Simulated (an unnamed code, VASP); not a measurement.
## Two plane-wave programs on Be16CO

```
Be C O
1.0
     4.52544    0.00000    0.00000
    -2.26272    3.91914    0.00000
     0.00000    0.00000   23.47617
Be C O
16 1 1
Direct
  0.33333 0.16667 0.17039
  0.33333 0.66667 0.17039
  0.83333 0.16667 0.17039
  0.83333 0.66667 0.17039
  0.16667 0.33333 0.24635
  0.16667 0.83333 0.24635
  0.66667 0.33333 0.24635
  0.66667 0.83333 0.24635
  0.33333 0.16667 0.32419
  0.33333 0.66667 0.32419
  0.83333 0.16667 0.32419
  0.83333 0.66667 0.32419
  0.16667 0.33333 0.40365
  0.16667 0.83333 0.40365
  0.66667 0.33333 0.40365
  0.66667 0.83333 0.40365
  0.16667 0.33333 0.49395
  0.16667 0.33333 0.54337
```

Alike in both runs: task single point; functional PBE; k mesh 6 × 6 × 1; occupations gaussian, width 0.1 eV; no spin polarisation.

|  | VASP | unnamed code |
| --- | --- | --- |
| version | VASP 6.6.1 | unnamed code |
| potentials or method | VASP PAW PBE potentials, release 64 (Be, C_h, O_h) | scalar-relativistic, plane waves, PAW |
| plane-wave cutoff (eV) | 1000 | 420 |
| valence electrons in the cell | 42 | 42 |

The unnamed code gave:

| Item | Value |
| --- | --- |
| gap on the k mesh at the Fermi level (eV) | none |
| rms of the force components (eV/Å) | 0.367 |

Task: Which values does VASP return?

Result: gap on the k mesh at the Fermi level (eV): none; rms of the force components (eV/Å): 0.365.

Atom by atom the forces differ by 0.010 eV/Å (rms over components). A gap of «none» marks a metal or a gap that the smearing closes.

Run times:

- unnamed code: 2.5 s of wall time on 4 threads of an AMD EPYC 7R13 (Zen 3), started by `dft run input.yaml --threads 4 --pin off --max-ram 12288MiB --backend cpu --events-out ev --progress --plain --runs-dir out`.

Each time is that of a single run on a shared host, so it is rough. A run may also have computed things that aren't shown. The unnamed code was a development build. These times show the scale of the cost.
